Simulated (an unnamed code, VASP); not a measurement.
PC4 in VASP and in the unnamed code

Contents of INCAR:

```
ALGO = Normal ; EDIFF = 1E-7
EDIFFG = -0.04 ; ENCUT = 600
GGA = PE ; IBRION = 2
ISIF = 3 ; ISMEAR = 0
LASPH = True ; LCHARG = False
LREAL = False ; LWAVE = False
NELM = 100 ; NSW = 90
PREC = Accurate ; SIGMA = 0.1
```

File KPOINTS:

```
k-points
0
Gamma
  6 6 2
```

File POSCAR:

```
PC4
1.0
    2.8406876000      0.0000000000      0.0000000000
   -1.4203438000      2.4601076200      0.0000000000
    0.0000000000      0.0000000000      9.1341780800
P C
1 4
Direct
    0.0000000000      0.0000000000      0.0000000000
    0.3333333300      0.6666666700      0.8658552800
    0.3333333300      0.6666666700      0.3767953500
    0.6666666700      0.3333333300      0.1341447200
    0.6666666700      0.3333333300      0.6232046500
```

Input for the unnamed code:

```yaml
crystal:
  lattice:
    - [2.8406876, 0.0, 0.0]
    - [-1.4203438, 2.46010762, 0.0]
    - [0.0, 0.0, 9.13417808]
  atoms:
    - { symbol: P, position: [0.0, 0.0, 0.0] }
    - { symbol: C, position: [0.33333333, 0.66666667, 0.86585528] }
    - { symbol: C, position: [0.33333333, 0.66666667, 0.37679535] }
    - { symbol: C, position: [0.66666667, 0.33333333, 0.13414472] }
    - { symbol: C, position: [0.66666667, 0.33333333, 0.62320465] }
basis:
  ecutwfc: 420
kpoints:
  mp_grid: { grid: [6, 6, 2] }
hamiltonian:
  xc: pbe
scf:
  occupations: { method: gaussian, width: 0.1 }
  lower_state_search: "off"
output:
  forces: true
  stress: true
  eigenvalues: true
relax:
  adjacent_minimum: "off"
  f_tol: 0.04
  max_steps: 70
  cell: { stress_tol: 0.4 }
```

Change from the starting cell: species swapped into the Co4H type (P-3m1, No. 164).

Alike in both runs: task relaxation of cell and atoms; functional PBE; k mesh 6 × 6 × 2; occupations gaussian, width 0.1 eV; no spin polarisation.

|  | VASP | unnamed code |
| --- | --- | --- |
| version | VASP 6.6.1 | unnamed code |
| potentials or method | VASP PAW PBE potentials, release 64 (P, C), cutoff 600 eV | scalar-relativistic, plane waves, PAW |
| valence electrons in the cell | 21 | 21 |

|  | VASP | unnamed code | unnamed code less VASP |
| --- | --- | --- | --- |
| gap on the k mesh at the Fermi level, each at its own relaxed structure (eV) | none | none | - |
| relaxed volume (Å³/atom) | 7.11 | 12.49 | +5.373 |
| relaxed cell length with the largest relative difference (Å) | 5.607 | 11.823 | +6.2159 |

A gap of «none» marks a metal or a gap that the smearing closes. One of these differences is far larger than is usual between the two programs; its cause wasn't traced.

The k mesh is coarse, so the values compare programs but aren't converged. Noted on VASP's run: the volume moved by over 15 %.

Cost of the runs:

|  | VASP | unnamed code |
| --- | --- | --- |
| wall time | not given | 85 s |
| run on | 1 core | 1 thread |
| processor | Intel Xeon Platinum 8488C (Sapphire Rapids) | Intel Xeon at 2.5 GHz (Skylake/Cascade Lake) |
| launch command | `mpirun -np 1 vasp_std > vasp.out` | `dft run input.yaml --threads 1 --pin off --max-ram 2560MiB --backend cpu --events-out ev --progress --plain --runs-dir out` |

Each run was timed once on a shared host, so it is rough. The unnamed code's time covers its whole relaxation, of 32 steps. The unnamed code was a development build. These times show the scale of the cost.
